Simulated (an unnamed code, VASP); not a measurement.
# One calculation of As, two programs

File POSCAR:

```
As
1.0
    1.8807968987      1.0858785957      3.5140619945
   -1.8807968987      1.0858785957      3.5140619945
    0.0000000000     -2.1717571915      3.5140619945
As
2
Direct
    0.2260000000      0.2260000000      0.2260000000
    0.7740000000      0.7740000000      0.7740000000
```

Contents of INCAR.step1:

```
SYSTEM = As
ALGO = Normal
EDIFF = 1E-5
ENCUT = 520
GGA = PE
ISIF = 2
ISMEAR = -1
LASPH = .TRUE.
LCHARG = .FALSE.
LREAL = .FALSE.
LWAVE = .TRUE.
NBANDS = 12
NELM = 60
PREC = Accurate
SIGMA = 0.05
```

File INCAR.step2:

```
SYSTEM = As
AEXX = 0.25
ALGO = Normal
EDIFF = 1E-6
ENCUT = 520
GGA = PE
ISIF = 2
ISMEAR = -1
ISTART = 1
LASPH = .TRUE.
LCHARG = .FALSE.
LHFCALC = .TRUE.
LREAL = .FALSE.
LWAVE = .FALSE.
NBANDS = 12
NELM = 60
PREC = Accurate
PRECFOCK = Normal
SIGMA = 0.05
```

The input KPOINTS:

```
k-points
0
G
  6 6 6
  0 0 0
```

File input:

```
crystal:
  lattice:
    - [1.8807968987, 1.0858785957, 3.5140619945]
    - [-1.8807968987, 1.0858785957, 3.5140619945]
    - [0.0, -2.1717571915, 3.5140619945]
  atoms:
    - { symbol: As, position: [0.226, 0.226, 0.226] }
    - { symbol: As, position: [0.774, 0.774, 0.774] }
hamiltonian:
  xc: pbe0
  pseudopotentials: { kind: paw }
kpoints:
  mp_grid: { grid: [6, 6, 6] }
scf:
  occupations: { method: fermi_dirac, width: 0.05 }
output:
  forces: true
  stress: true
  eigenvalues: true
```

Alike in both runs: task single point; functional PBE0; k mesh 6 × 6 × 6; occupations fermi-dirac, width 0.05 eV; no spin polarisation.

|  | VASP | unnamed code |
| --- | --- | --- |
| version | VASP 6.6.1 | unnamed code |
| potentials or method | VASP PAW PBE potentials, release 64 (As) | unnamed-code PAW |
| plane-wave cutoff (eV) | 520 | 420 |
| valence electrons in the cell | 10 | 30 |

VASP gave:

| Item | Value |
| --- | --- |
| gap on the k mesh at the Fermi level (eV) | none |
| pressure (GPa) | 0.4 |
| traceless stress, the component that is largest in VASP (GPa) | 0.30 |
| rms of the force components (eV/Å) | 0.007 |

Task: Estimate the unnamed code's values.

Result: gap on the k mesh at the Fermi level (eV): none; pressure (GPa): 0.8; traceless stress, the component that is largest in VASP (GPa): 0.27; rms of the force components (eV/Å): 0.004.

Atom by atom the forces differ by 0.003 eV/Å (rms over components). A gap of «none» marks a metal or a gap that the smearing closes. VASP's potentials hold 10 valence electrons a cell and the unnamed code's 30, so a difference there can come from the potentials and not from the codes.

Run times:

|  | VASP | unnamed code |
| --- | --- | --- |
| wall time | not given | 18 s |
| run on | 1 core | 2 threads |
| processor | Intel Xeon Platinum 8559C (Emerald Rapids) | AMD EPYC 7R13 (Zen 3) |
| GPUs | none | 1 NVIDIA H100 GPU |
| launch command | `mpirun -np 1 vasp_std > vasp.out` | not recorded |

Each time is that of a single run on a host shared with other jobs, which can slow it. A time includes anything else that the run computed. The unnamed code was a development build. These times show the scale of the cost.
